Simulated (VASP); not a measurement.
# Li2AlO in VASP: notebook, part 2 of 2

VASP 6.6.1. Earlier steps stand in the parts before.

### Step 3. Single point, PBE

This run uses another cell than the first one, of 20.20 Å³/atom.

The input, INCAR:

```
SYSTEM = Li2AlO
ALGO     = Normal         ! electronic algorithm
EDIFF    = 1E-6           ! SCF threshold, eV
ENCUT    = 750            ! plane-wave cutoff, eV
GGA      = PE             ! functional
GGA_COMPAT= .FALSE.      
ISIF     = 2              ! what is computed and relaxed
ISMEAR   = 0              ! smearing method
LASPH    = .TRUE.         ! aspherical terms in the spheres
LCHARG   = .TRUE.         ! write CHGCAR
LELF     = .TRUE.         ! ELF
LREAL    = .FALSE.        ! projectors in reciprocal space
LVHAR    = .TRUE.       
LWAVE    = .FALSE.        ! write WAVECAR
NBANDS   = 16             ! bands
NELM     = 120            ! most SCF steps
PREC     = Accurate       ! precision mode
SIGMA    = 0.2            ! smearing width, eV
```

The input, KPOINTS:

```
k-points
0
G
  6 6 5
  0 0 0
```

The input, POSCAR:

```
Li2AlO
1.0
    2.5767729727     -4.4569534676      0.0000000000
    2.5767729727      4.4569534676      0.0000000000
    0.0000000000      0.0000000000      3.5181704116
Li Al O
2 1 1
Direct
    0.8333475373      0.1666524627      0.5000000000
    0.1666524627      0.8333475373      0.5000000000
    0.5000000000      0.5000000000      0.5000000000
    0.5000000000      0.5000000000      0.0000000000
```

Potentials or basis: VASP PAW PBE potentials, release 64 (Li_sv, Al, O).

Run with:

```
$ cat potpaw_PBE.64/Li_sv/POTCAR potpaw_PBE.64/Al/POTCAR potpaw_PBE.64/O/POTCAR > POTCAR
$ mpirun -np 1 vasp_std > vasp.out
```

OUTCAR:

```text
SYSTEM = Li2AlO
   EDIFF = 1E-6
   ENCUT = 750
   GGA = PE
   ISIF = 2
   ISMEAR = 0
   LASPH = .TRUE.
   LREAL = .FALSE.
   NELM = 120
   PREC = Accurate

 ion  position               nearest neighbor table
   1  0.833  0.167  0.500-   3 2.97   3 2.97   3 2.97
   2  0.167  0.833  0.500-   3 2.97   3 2.97   3 2.97
   3  0.500  0.500  0.500-   4 1.76   4 1.76   1 2.97   2 2.97   2 2.97   1 2.97   2 2.97   1 2.97

   4  0.500  0.500  0.000-   3 1.76   3 1.76

  LATTYP: Found a base centered orthorhombic cell.
 ALAT       =     5.1535459454
 B/A-ratio  =     1.7296647841
 C/A-ratio  =     0.6826698450

  Lattice vectors:

 A1 = (   2.5767729727,  -4.4569534676,   0.0000000000)
 A2 = (   2.5767729727,   4.4569534676,   0.0000000000)
 A3 = (   0.0000000000,   0.0000000000,   3.5181704116)

Analysis of symmetry for initial positions (statically):
=====================================================================
 Subroutine PRICEL returns:
 Original cell was already a primitive cell.

 Routine SETGRP: Setting up the symmetry group for a
 base centered orthorhombic supercell.

 Subroutine GETGRP returns: Found  8 space group operations
 (whereof  8 operations were pure point group operations)
 out of a pool of  8 trial point group operations.

The static configuration has the point symmetry D_2h.

Analysis of symmetry for dynamics (positions and initial velocities):
=====================================================================
 Subroutine PRICEL returns:
 Original cell was already a primitive cell.

 Routine SETGRP: Setting up the symmetry group for a
 base centered orthorhombic supercell.

 Subroutine GETGRP returns: Found  8 space group operations
 (whereof  8 operations were pure point group operations)
 out of a pool of  8 trial point group operations.

The dynamic configuration has the point symmetry D_2h.

 Subroutine INISYM returns: Found  8 space group operations
 (whereof  8 operations are pure point group operations),
 and found     1 'primitive' translations

----------------------------------------------------------------------------------------

                                     Primitive cell

  volume of cell :      80.8093

  direct lattice vectors                    reciprocal lattice vectors
     2.576772973 -4.456953468  0.000000000     0.194041154 -0.112184254  0.000000000
     2.576772973  4.456953468  0.000000000     0.194041154  0.112184254  0.000000000
     0.000000000  0.000000000  3.518170412     0.000000000  0.000000000  0.284238648

  length of vectors
     5.148222331  5.148222331  3.518170412     0.224136735  0.224136735  0.284238648

  position of ions in fractional coordinates (direct lattice)
     0.833347537  0.166652463  0.500000000
     0.166652463  0.833347537  0.500000000
     0.500000000  0.500000000  0.500000000
     0.500000000  0.500000000  0.000000000

  ion indices of the primitive-cell ions
   primitive index   ion index
                 1           1
                 2           2
                 3           3
                 4           4

[... 28 lines left out ...]
  0.000000  0.000000  0.000000      1.000000
  0.166667  0.000000  0.000000      4.000000
  0.333333  0.000000  0.000000      4.000000
  0.500000 -0.000000  0.000000      2.000000
  0.166667  0.166667  0.000000      2.000000
  0.333333  0.166667  0.000000      4.000000
[... 16 lines left out ...]
  0.333333  0.333333  0.200000      4.000000
  0.500000  0.333333  0.200000      8.000000
 [... further k-points ...]
   k-points           NKPTS =     39   k-points in BZ     NKDIM =     39   number of bands    NBANDS=     16
   number of dos      NEDOS =    301   number of ions     NIONS =      4
   total plane-waves  NPLWV =  73728
   dimension x,y,z NGX =    48 NGY =   48 NGZ =   32
   dimension x,y,z NGXF=    96 NGYF=   96 NGZF=   64
   ions per type =               2   1   1
   NGX,Y,Z   is equivalent  to a cutoff of  15.50, 15.50, 15.12 a.u.
   NGXF,Y,Z  is equivalent  to a cutoff of  31.00, 31.00, 30.24 a.u.
 SYSTEM =  Li2AlO
   PREC   = accura    normal or accurate (medium, high low for compatibility)
   ISTART =      0    job   : 0-new  1-cont  2-samecut
   ICHARG =      2    charge: 1-file 2-atom 10-const
   ISPIN  =      1    spin polarized calculation?
   LNONCOLLINEAR =      F non collinear calculations
   LSORBIT =      F    spin-orbit coupling
   LASPH  =      T    aspherical Exc in radial PAW
   ENCUT  =  750.0 eV  55.12 Ry    7.42 a.u.  11.50 11.50  7.86*2*pi/ulx,y,z
   NELM   =    120;   NELMIN=  2; NELMDL= -5     # of ELM steps
   EDIFF  = 0.1E-05   stopping-criterion for ELM
   LREAL  =      F    real-space projection
   EDIFFG = 0.1E-04   stopping-criterion for IOM
   NSW    =      0    number of steps for IOM
   IBRION =     -1    ionic relax: 0-MD 1-quasi-New 2-CG
   NFREE  =      0    steps in history (QN), initial steepest desc. (CG)
   ISIF   =      2    stress and relaxation
   ISYM   =      2    0-nonsym 1-usesym 2-fastsym
   POTIM  = 0.5000    time-step for ionic-motion
   TEBEG  =    0.0;   TEEND  =   0.0 temperature during run
   PSTRESS=    0.0 pullay stress
   NELECT =      15.0000    total number of electrons
   NUPDOWN=      -1.0000    fix difference up-down
   EMIN   =  10.00;   EMAX   =-10.00  energy-range for DOS
   EFERMI =   0.00;   METHOD = LEGACY
   ISMEAR =     0;   SIGMA  =   0.20  broadening in eV -4-tet -1-fermi 0-gaus
   EFERMI_NEDOS =   21; number of points for ismear=-14 and -15
   IALGO  =     38    algorithm
   IMIX   =      4    mixing-type and parameters
     AMIX     =   0.40;   BMIX     =  1.00
     AMIX_MAG =   1.60;   BMIX_MAG =  1.00
  volume/ion in A,a.u.               =      20.20       136.33
  Fermi-wavevector in a.u.,A,eV,Ry     =   0.933867  1.764752 11.865736  0.872107
  Thomas-Fermi vector in A             =   2.060613
   LORBIT       =      0    0 simple, 1 ext, 2 COOP (PROOUT), +10 PAW based schemes
   GGA     = PE    functional components
   LHFCALC =     F    Hartree Fock is set to
   AEXX    =    0.0000 exact exchange contribution
   IVDW    =     0    specifies the selected vdW correction
   LEPSILON=     F    determine dielectric tensor
   LRPA    =     F    only Hartree local field effects (RPA)
 non-spin polarized calculation
 Gauss-broadening in eV      SIGMA  =   0.20
  energy-cutoff  :      750.00
  volume of cell :       80.81
 maximum number of plane-waves:      3787
 NGX is ok and might be reduce to    48
   NGX = 23   NGY = 23   NGZ = 15

 number of electron      15.0000003 magnetization

 Free energy of the ion-electron system (eV)
  ---------------------------------------------------
  ext. energy  EPLUGINS =         0.00000000
  ---------------------------------------------------
  free energy    TOTEN  =       -14.63181365 eV

  energy without entropy =      -14.58506290  energy(sigma->0) =      -14.60843827

 E-fermi :   1.9248     XC(G=0):  -7.4596

 val. band max:        1.9171950149   @ k =   0.3333   0.3333   0.4000
 cond. band min:       2.0032327577   @ k =   0.3333   0.0000   0.0000
 fundamental gap:      0.0860377428
 Fermi energy:         1.9247857934

 k-point     1 :       0.0000    0.0000    0.0000
  band No.  band energies     occupation
      1     -45.2488      2.00000
      2     -45.2364      2.00000
      3     -17.3794      2.00000
      4      -4.2471      2.00000
      5      -2.5877      2.00000
      6      -2.5875      2.00000
[... 433 lines left out ...]
      3     -17.2835      2.00000
      4      -4.9919      2.00000
      5      -2.8376      2.00000
      6      -2.6039      2.00000
[... 8 lines left out ...]
     15      10.4699      0.00000
     16      10.8524      0.00000

 [... further k-points ...]

------------------------ aborting loop because EDIFF is reached ----------------------------------------

  FORCE on cell =-STRESS in cart. coord.  units (eV):
  Direction    XX          YY          ZZ          XY          YZ          ZX
  --------------------------------------------------------------------------------------
  -------------------------------------------------------------------------------------
  Total        0.2298526      0.2438010      0.1290299      0.0000000      0.0000000      0.0000000
  in kB        4.5572076      4.8337593      2.5582314      0.0000000      0.0000000      0.0000000
  external PRESSURE =       3.9830661 kB  Pullay stress =       0.0000000 kB

 VOLUME and BASIS-vectors are now :
 -----------------------------------------------------------------------------
  energy-cutoff  :      750.00
  volume of cell :       80.81
      direct lattice vectors                 reciprocal lattice vectors
     2.576772973 -4.456953468  0.000000000     0.194041154 -0.112184254  0.000000000
     2.576772973  4.456953468  0.000000000     0.194041154  0.112184254  0.000000000
     0.000000000  0.000000000  3.518170412     0.000000000  0.000000000  0.284238648

 POSITION                                       TOTAL-FORCE (eV/Angst)
 -----------------------------------------------------------------------------------
      2.57677     -2.97143      1.75909        -0.000000     -0.000150     -0.000000
      2.57677      2.97143      1.75909        -0.000000      0.000150      0.000000
      2.57677      0.00000      1.75909         0.000000      0.000000     -0.000000
      2.57677      0.00000      0.00000        -0.000000     -0.000000     -0.000000
 -----------------------------------------------------------------------------------
    total drift:                                0.000000     -0.000000     -0.000000

  FREE ENERGIE OF THE ION-ELECTRON SYSTEM (eV)
  ---------------------------------------------------
  free  energy   TOTEN  =       -14.6318136491 eV

  energy  without entropy=      -14.5850628980  energy(sigma->0) =      -14.60843827
```

It took 2.1 min on 1 thread of Intel Xeon 8481C, shared host; peak memory 0.29 GiB.

Results:

```yaml
Free_energy: -14.6318 eV
Pressure: 0.4 GPa
Band_gap_on_the_k_mesh: zero (an odd number of electrons rules out a gap without spin polarisation)
```

Stress tensor (GPa, compression positive):
```
0.46 0.00 0.00
0.00 0.48 0.00
0.00 0.00 0.26
```

Levels at points of the mesh, in eV from the Fermi level:
```tsv
k point	band 3	band 4	band 5	band 6	band 7	band 8	band 9	band 10	band 11	band 12
(0.00, 0.00, 0.00)	-19.30	-6.17	-4.51	-4.51	-3.73	1.46	1.47	2.90	2.91	3.34
(0.50, 0.00, 0.00)	-19.30	-6.16	-5.06	-4.67	-2.61	-0.31	1.10	1.89	6.11	6.85
(0.50, 0.50, 0.00)	-19.30	-6.16	-5.06	-4.67	-2.61	-0.31	1.09	1.88	6.12	6.85
```

### Step 4. Relaxation of cell and atoms, PBE

This run uses another cell than the first one, of 13.04 Å³/atom.

The input, INCAR:

```
PREC = Accurate
ENCUT = 750
EDIFF = 1E-7
ISMEAR = 0
SIGMA = 0.2
LREAL = F
LASPH = T
NELM = 120
ALGO = Normal
ISIF = 3
LWAVE = F
LCHARG = F
GGA = PE
IBRION = 2
NSW = 36
EDIFFG = -0.08
GGA_COMPAT = F
NELMIN = 4
```

The input, KPOINTS:

```
regular mesh
0
Gamma
  7 7 3
```

The input, POSCAR:

```
Li2AlO
1.0
    3.1388662100      0.0000000000      0.0000000000
   -1.5694331100      2.7183378800      0.0000000000
    0.0000000000      0.0000000000      6.1117658400
Li Al O
2 1 1
Direct
    0.0000000000      0.0000000000      0.2611393900
    0.0000000000      0.0000000000      0.7388606100
    0.0000000000      0.0000000000      0.0000000000
    0.0000000000      0.0000000000      0.5000000000
```

Run with:

```
$ cat potpaw_PBE.64/Li_sv/POTCAR potpaw_PBE.64/Al/POTCAR potpaw_PBE.64/O/POTCAR > POTCAR
$ mpirun -np 1 vasp_std > vasp.out
```

Wall time 2.1 min (1 thread of Intel Xeon 8481C, shared host); peak memory 0.21 GiB.

The run converged. Its results:

* Free energy: -13.1752 eV
* Relaxed volume: 15.56 Å³/atom
* Relaxed cell: a = 2.864 Å, b = 2.864 Å, c = 8.764 Å, α = 90.00°, β = 90.00°, γ = 120.00°
* Space group after relaxing (to 0.1 Å): P6/mmm (No. 191)
* Energy gained by relaxing: 1976.0 meV/atom
* Ionic steps: 12
* Pressure after relaxing: -0.5 GPa
* Largest force after relaxing: 0.079 eV/Å
* Band gap on the k mesh: zero (an odd number of electrons rules out a gap without spin polarisation)

Forces in eV/Å, atoms in the order of the input:
```
Li   0.000  0.000 -0.079
Li   0.000  0.000  0.079
Al   0.000  0.000  0.000
O    0.000  0.000  0.000
```

Stress tensor (GPa, compression positive):
```
-0.42  0.00  0.00
 0.00 -0.42  0.00
 0.00  0.00 -0.77
```

The path:
```
step  energy change (eV)  largest force (eV/Å)  pressure (GPa)  volume (Å³)
   1              0.0000                5.4147           36.98        52.15
   2             -7.6552                0.7679           -5.01        74.01
   3             -7.6864                0.6686           -2.36        71.23
   4             -7.6942                0.6805           -3.01        71.86
   5             -7.7823                0.2188           -1.67        68.67
   6             -7.8175                0.3603            0.17        65.55
   7             -7.8658                0.3699            0.08        64.07
   8             -7.8940                0.3786            0.39        62.29
   9             -7.8952                0.3800            0.50        61.82
  10             -7.9017                0.1746           -0.29        62.27
  11             -7.9024                0.0888           -0.64        62.47
  12             -7.9042                0.0790           -0.54        62.25
```

Final structure:
```
Li Al O
1.0
     2.86372    0.00000    0.00000
    -1.43186    2.48005    0.00000
     0.00000    0.00000    8.76438
Li Al O
2 1 1
Direct
  0.00000 0.00000 0.30963
  0.00000 0.00000 0.69037
  0.00000 0.00000 0.00000
  0.00000 0.00000 0.50000
```

Levels at points of the mesh, in eV from the Fermi level:
```
           k point  band 4  band 5  band 6  band 7  band 8  band 9  band 10  band 11
(0.00, 0.00, 0.00)   -8.56   -3.47   -2.53    0.47    0.47    0.81     5.24     6.88
```

Caveat: the volume moved by over 15 % at a fixed basis, so the end points are rough; the relaxation stopped at a loose force limit of 0.08 eV/Å, so its end isn't a converged minimum.

### Step 5. Single point, PBE

This run uses another cell than the first one, of 15.68 Å³/atom.

The input, INCAR:

```
  PREC = Accurate
  ENCUT = 750
  EDIFF = 1E-6
  ISMEAR = 0
  SIGMA = 0.2
  LREAL = False
  LASPH = True
  NELM = 120
  ALGO = Normal
  ISIF = 2
  LWAVE = False
  LCHARG = True
  GGA = PE
  LELF = True
  LVHAR = True
  NBANDS = 16
  GGA_COMPAT = False
```

The input, KPOINTS:

```
Automatic mesh
0
Gamma
  7 7 3
```

The input, POSCAR:

```
Li2AlO
1.0
    2.8624170649      0.0000000026      0.0000000000
   -1.4312085347      2.4789258931      0.0000000000
    0.0000000000      0.0000000000      8.8416371231
Li Al O
2 1 1
Direct
    0.0000000000      0.0000000000      0.3100101494
    0.0000000000      0.0000000000      0.6899898506
    0.0000000000      0.0000000000      0.0000000000
    0.0000000000      0.0000000000      0.5000000000
```

Run with:

```
$ cat potpaw_PBE.64/Li_sv/POTCAR potpaw_PBE.64/Al/POTCAR potpaw_PBE.64/O/POTCAR > POTCAR
$ mpirun -np 1 vasp_std > vasp.out
```

It took 38 s on 1 thread of Intel Xeon (Emerald Rapids), shared host; peak memory 0.24 GiB.

Results (log left out):

```
Free energy            : -13.2809 eV
Pressure               : 0.2 GPa
Largest force          : 0.077 eV/Å
Band gap on the k mesh : zero (an odd number of electrons rules out a gap without spin polarisation)
```

Forces on the atoms (eV/Å):
```
Li   0.000  0.000 -0.077
Li   0.000  0.000  0.077
Al   0.000  0.000  0.000
O    0.000  0.000  0.000
```

Stress tensor (GPa, compression positive):
```
-0.25  0.00  0.00
 0.00 -0.25  0.00
 0.00  0.00  0.96
```

Levels at points of the mesh, in eV from the Fermi level:
| k point | band 4 | band 5 | band 6 | band 7 | band 8 | band 9 | band 10 | band 11 |
| --- | --- | --- | --- | --- | --- | --- | --- | --- |
| (0.00, 0.00, 0.00) | -8.56 | -3.50 | -2.58 | 0.47 | 0.47 | 0.68 | 5.06 | 6.75 |

Caveat: the k points lie up to 0.36 Å⁻¹ apart, too coarse for converged energies and pressures of a metal.

### Step 6. The runs side by side

| task | cell | k mesh | gap on the mesh (eV) | pressure (GPa) | largest force (eV/Å) |
| --- | --- | --- | --- | --- | --- |
| single point | a = 3.711, b = 3.711, c = 3.927 Å, angles 90.0, 90.0, 120.0°, 4 atoms, atomic positions A | 6 × 6 × 6 | none | -0.1 | - |
| single point | a = 5.148, b = 5.148, c = 3.518 Å, angles 90.0, 90.0, 119.9°, 4 atoms, atomic positions B | 6 × 6 × 5 | none | 0.4 | - |
| relaxation of cell and atoms | relaxed from a = 3.139, b = 3.139, c = 6.112 Å, angles 90.0, 90.0, 120.0°, 4 atoms, atomic positions C | 7 × 7 × 3 | none | -0.5 | 0.08 |
| single point | a = 2.862, b = 2.862, c = 8.842 Å, angles 90.0, 90.0, 120.0°, 4 atoms, atomic positions D | 7 × 7 × 3 | none | 0.2 | 0.08 |

Alike in all rows: level PBE; potentials or basis VASP PAW PBE potentials, release 64 (Li_sv, Al, O); no spin polarisation; cutoff (eV) 750; smearing gaussian 0.2 eV.

Caveats: some runs use coarse meshes; the volume moved by over 15 % at a fixed basis, so the end points are rough (at least some runs); the relaxation stopped at a loose force limit of 0.08 eV/Å, so its end isn't a converged minimum (at least some runs).

Total energies depend on the potentials used, so only differences within one code and one set of settings carry meaning.

The gap in the log of VASP goes by the Fermi energy; the results here count the filled bands.